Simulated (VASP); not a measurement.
# BaTe (P6_3/mmc) in VASP: a series of runs, part 2 of 2

VASP 6.6.1.

## Step 4: Single point, r2SCAN (50.84 Å³/atom)

This run uses another cell than the first one, of 50.84 Å³/atom.

POSCAR reads:

```
BaTe
1.0
    5.8502671867      0.0000000000      0.0000000000
   -2.9251335934      5.0664800026      0.0000000000
    0.0000000000      0.0000000000      6.8607133788
Ba Te
2 2
Direct
    0.3333333333      0.6666666667     -0.0625000000
    0.6666666667      0.3333333333      0.4375000000
    0.3333333333      0.6666666667      0.4375000000
    0.6666666667      0.3333333333      0.9375000000
```

INCAR.step1 reads:

```
  PREC = Accurate
  ENCUT = 520
  ISMEAR = 0
  SIGMA = 0.01
  LREAL = False
  LASPH = True
  NELM = 100
  NBANDS = 24
  GGA = PE
  ALGO = Normal
  EDIFF = 1E-4
  LWAVE = True
  LCHARG = False
```

INCAR.step2 reads:

```
  PREC = Accurate
  ENCUT = 520
  EDIFF = 1E-6
  ISMEAR = 0
  SIGMA = 0.01
  LREAL = False
  LASPH = True
  NELM = 100
  ALGO = Normal
  ISIF = 2
  LWAVE = False
  LCHARG = False
  METAGGA = R2SCAN
  LMIXTAU = True
  NBANDS = 24
  ISTART = 1
```

KPOINTS reads:

```
regular mesh
0
Gamma
  6 6 4
```

Potentials or basis: VASP PAW PBE potentials, release 64 (Ba_sv, Te).

Launch:

```sh
> cat potpaw_PBE.64/Ba_sv/POTCAR potpaw_PBE.64/Te/POTCAR > POTCAR
> cp INCAR.step1 INCAR
> mpirun -np 1 vasp_std > vasp.out
> cp INCAR.step2 INCAR
> mpirun -np 1 vasp_std > vasp.out
```

OUTCAR:

```text
PREC = Accurate
   ENCUT = 520
   EDIFF = 1E-6
   ISMEAR = 0
   LREAL = False
   LASPH = True
   NELM = 100
   ISIF = 2
   METAGGA = R2SCAN
   ISTART = 1

 ion  position               nearest neighbor table
   1  0.333  0.667  0.938-   4 3.38   4 3.38   4 3.38   3 3.43   3 3.43
   2  0.667  0.333  0.438-   3 3.38   3 3.38   3 3.38   4 3.43   4 3.43
   3  0.333  0.667  0.438-   2 3.38   2 3.38   2 3.38   1 3.43   1 3.43
   4  0.667  0.333  0.938-   1 3.38   1 3.38   1 3.38   2 3.43   2 3.43

  LATTYP: Found a hexagonal cell.
 ALAT       =     5.8502671867
 C/A-ratio  =     1.1727179563

  Lattice vectors:

 A1 = (   5.8502671867,   0.0000000000,   0.0000000000)
 A2 = (  -2.9251335934,   5.0664800026,   0.0000000000)
 A3 = (   0.0000000000,   0.0000000000,   6.8607133788)

Analysis of symmetry for initial positions (statically):
=====================================================================
 Subroutine PRICEL returns:
 Original cell was already a primitive cell.

 Routine SETGRP: Setting up the symmetry group for a
 hexagonal supercell.

[... 165 lines left out ...]
  free energy    TOTEN  =      -111.35805763 eV

  energy without entropy =     -111.35805763  energy(sigma->0) =     -111.35805763

 E-fermi :   1.2253     XC(G=0):  -7.7031

 val. band max:        1.1282810292   @ k =   0.0000   0.0000   0.0000
 cond. band min:       3.2462665237   @ k =   0.3333   0.3333   0.0000
 fundamental gap:      2.1179854945
 Fermi energy:         1.2252669976

 k-point     1 :       0.0000    0.0000    0.0000
  band No.  band energies     occupation
      1     -26.7857      2.00000
      2     -26.7642      2.00000
      3     -11.7239      2.00000
      4     -11.6572      2.00000
      5     -11.6572      2.00000
      6     -11.5721      2.00000
[... 556 lines left out ...]
     23       6.7081      0.00000
     24       6.7081      0.00000

------------------------ aborting loop because EDIFF is reached ----------------------------------------

  FORCE on cell =-STRESS in cart. coord.  units (eV):
  Direction    XX          YY          ZZ          XY          YZ          ZX
  --------------------------------------------------------------------------------------
  -------------------------------------------------------------------------------------
  Total        2.2291412      2.2291412      2.8815065     -0.0000000     -0.0000000      0.0000000
  in kB       17.5629251     17.5629251     22.7027712     -0.0000000     -0.0000000      0.0000000
  external PRESSURE =      19.2762071 kB  Pullay stress =       0.0000000 kB

 VOLUME and BASIS-vectors are now :
 -----------------------------------------------------------------------------
  energy-cutoff  :      520.00
  volume of cell :      203.35
      direct lattice vectors                 reciprocal lattice vectors
     5.850267187  0.000000000  0.000000000     0.170932364  0.098687846  0.000000000
    -2.925133593  5.066480003  0.000000000     0.000000000  0.197375693  0.000000000
     0.000000000  0.000000000  6.860713379     0.000000000  0.000000000  0.145757437

 POSITION                                       TOTAL-FORCE (eV/Angst)
 -----------------------------------------------------------------------------------
     -0.00000      3.37765      6.43192        -0.000000     -0.000000     -0.000000
      2.92513      1.68883      3.00156         0.000000      0.000000      0.000000
     -0.00000      3.37765      3.00156        -0.000000      0.000000      0.000000
      2.92513      1.68883      6.43192         0.000000      0.000000      0.000000
 -----------------------------------------------------------------------------------
    total drift:                               -0.000000      0.000000      0.000044

  FREE ENERGIE OF THE ION-ELECTRON SYSTEM (eV)
  ---------------------------------------------------
  free  energy   TOTEN  =      -111.3580576276 eV

  energy  without entropy=     -111.3580576276  energy(sigma->0) =     -111.35805763
```

OSZICAR.step1:

```text
N       E                     dE             d eps       ncg     rms          rms(c)
DAV:   1     0.226116077920E+03    0.22612E+03   -0.12194E+04  1008   0.107E+03
DAV:   2     0.359944934230E+01   -0.22252E+03   -0.21073E+03  1304   0.210E+02
DAV:   3    -0.162239907057E+02   -0.19823E+02   -0.19711E+02  1464   0.691E+01
DAV:   4    -0.172400682851E+02   -0.10161E+01   -0.10151E+01  1616   0.133E+01
DAV:   5    -0.172541237708E+02   -0.14055E-01   -0.14055E-01  1280   0.176E+00    0.555E+00
DAV:   6    -0.167587383836E+02    0.49539E+00   -0.70175E-01  1408   0.281E+00    0.376E+00
DAV:   7    -0.166706228225E+02    0.88116E-01   -0.58999E-01  1240   0.282E+00    0.122E+00
DAV:   8    -0.166853662227E+02   -0.14743E-01   -0.71546E-02  1264   0.119E+00    0.351E-01
DAV:   9    -0.166915252654E+02   -0.61590E-02   -0.96667E-03  1296   0.443E-01    0.177E-01
DAV:  10    -0.166937636184E+02   -0.22384E-02   -0.10088E-03  1064   0.124E-01    0.751E-02
DAV:  11    -0.166957192233E+02   -0.19556E-02   -0.27021E-03  1136   0.182E-01    0.509E-02
DAV:  12    -0.166958078635E+02   -0.88640E-04   -0.13752E-04  1128   0.475E-02
   1 F= -.16695808E+02 E0= -.16695808E+02  d E =-.229772E-27
```

It took 6.6 min on 1 thread of Intel Xeon Platinum 8488C (Sapphire Rapids), shared host; peak memory 0.44 GiB.

Results:

```yaml
Free_energy: -111.3581 eV
Pressure: 1.9 GPa
Band_gap_on_the_k_mesh: 2.12 eV (least direct gap 2.43 eV)
```

Caveat: the structure was generated, so it needn't be the stable form of BaTe; the PAW data sets were made with another functional, which shifts forces and pressure a little; spin-orbit coupling is left out, which moves the levels of the heavy elements. A k mesh can miss the band edges.

## Step 5: Single point, r2SCAN (52.46 Å³/atom)

This run uses another cell than the first one, of 52.46 Å³/atom.

POSCAR reads:

```
BaTe
1.0
    5.9118534724      0.0000000000      0.0000000000
   -2.9559267362      5.1198152905      0.0000000000
    0.0000000000      0.0000000000      6.9329367218
Ba Te
2 2
Direct
    0.3333333333      0.6666666667     -0.0625000000
    0.6666666667      0.3333333333      0.4375000000
    0.3333333333      0.6666666667      0.4375000000
    0.6666666667      0.3333333333      0.9375000000
```

INCAR.step1 reads:

```
SYSTEM = BaTe
PREC = Accurate
ENCUT = 520
ISMEAR = 0
SIGMA = 0.01
LREAL = .FALSE.
LASPH = .TRUE.
NELM = 100
NBANDS = 24
GGA = PE
ALGO = Normal
EDIFF = 1E-4
LWAVE = .TRUE.
LCHARG = .FALSE.
```

INCAR.step2 reads:

```
SYSTEM = BaTe
PREC = Accurate
ENCUT = 520
EDIFF = 1E-6
ISMEAR = 0
SIGMA = 0.01
LREAL = .FALSE.
LASPH = .TRUE.
NELM = 100
ALGO = Normal
ISIF = 2
LWAVE = .FALSE.
LCHARG = .FALSE.
METAGGA = R2SCAN
LMIXTAU = .TRUE.
NBANDS = 24
ISTART = 1
```

KPOINTS reads:

```
Automatic mesh
0
G
  6 6 4
  0 0 0
```

Launch:

```sh
> cat potpaw_PBE.64/Ba_sv/POTCAR potpaw_PBE.64/Te/POTCAR > POTCAR
> cp INCAR.step1 INCAR
> mpirun -np 1 vasp_std > vasp.out
> cp INCAR.step2 INCAR
> mpirun -np 1 vasp_std > vasp.out
```

Wall time 6.4 min (1 thread of Intel Xeon Platinum 8488C (Sapphire Rapids), shared host); peak memory 0.44 GiB.

The run converged. Its results:

```
Free energy            : -111.4172 eV
Pressure               : 1.0 GPa
Band gap on the k mesh : 2.18 eV (least direct gap 2.48 eV)
```

Stress tensor (GPa, compression positive):
```
0.91 0.00 0.00
0.00 0.91 0.00
0.00 0.00 1.20
```

Levels at points of the mesh, in eV from the valence-band top:
| k point | band 12 | band 13 | band 14 | band 15 | band 16 | band 17 | band 18 | band 19 | band 20 | band 21 |
| --- | --- | --- | --- | --- | --- | --- | --- | --- | --- | --- |
| (0.00, 0.00, 0.00) | -1.11 | -0.99 | -0.99 | -0.96 | 0.00 | 2.71 | 3.15 | 3.15 | 4.15 | 4.96 |
| (0.50, 0.00, 0.00) | -1.04 | -0.87 | -0.77 | -0.54 | -0.42 | 2.68 | 3.05 | 3.23 | 4.27 | 4.44 |
| (0.00, 0.00, 0.50) | -1.47 | -1.14 | -1.14 | -1.14 | -1.14 | 3.54 | 3.54 | 4.73 | 4.73 | 4.73 |
| (0.50, 0.00, 0.50) | -1.83 | -0.97 | -0.97 | -0.77 | -0.77 | 3.42 | 3.42 | 4.32 | 4.32 | 4.96 |

Caveat: the structure was generated, so it needn't be the stable form of BaTe; the PAW data sets were made with another functional, which shifts forces and pressure a little; spin-orbit coupling is left out, which moves the levels of the heavy elements. A k mesh can miss the band edges.

## Step 6: Overview

| level | cell | gap on the mesh (eV) | pressure (GPa) |
| --- | --- | --- | --- |
| PBE | a = 6.031, b = 6.031, c = 7.073 Å, angles 90.0, 90.0, 120.0°, 4 atoms | 1.94 | -0.4 |
| PBE | a = 6.089, b = 6.089, c = 7.141 Å, angles 90.0, 90.0, 120.0°, 4 atoms | 1.98 | -0.9 |
| r2SCAN | a = 5.850, b = 5.850, c = 6.861 Å, angles 90.0, 90.0, 120.0°, 4 atoms | 2.12 | 1.9 |
| r2SCAN | a = 5.912, b = 5.912, c = 6.933 Å, angles 90.0, 90.0, 120.0°, 4 atoms | 2.18 | 1.0 |

Alike in all rows: task single point; potentials or basis VASP PAW PBE potentials, release 64 (Ba_sv, Te); no spin polarisation; k mesh 6 × 6 × 4; cutoff (eV) 520; smearing gaussian 0.01 eV.

Caveats: the structure was generated, so it needn't be the stable form of BaTe; spin-orbit coupling is left out, which moves the levels of the heavy elements; the PAW data sets were made with another functional, which shifts forces and pressure a little (at least some runs).

Absolute energies hang on the potentials; compare differences alone.
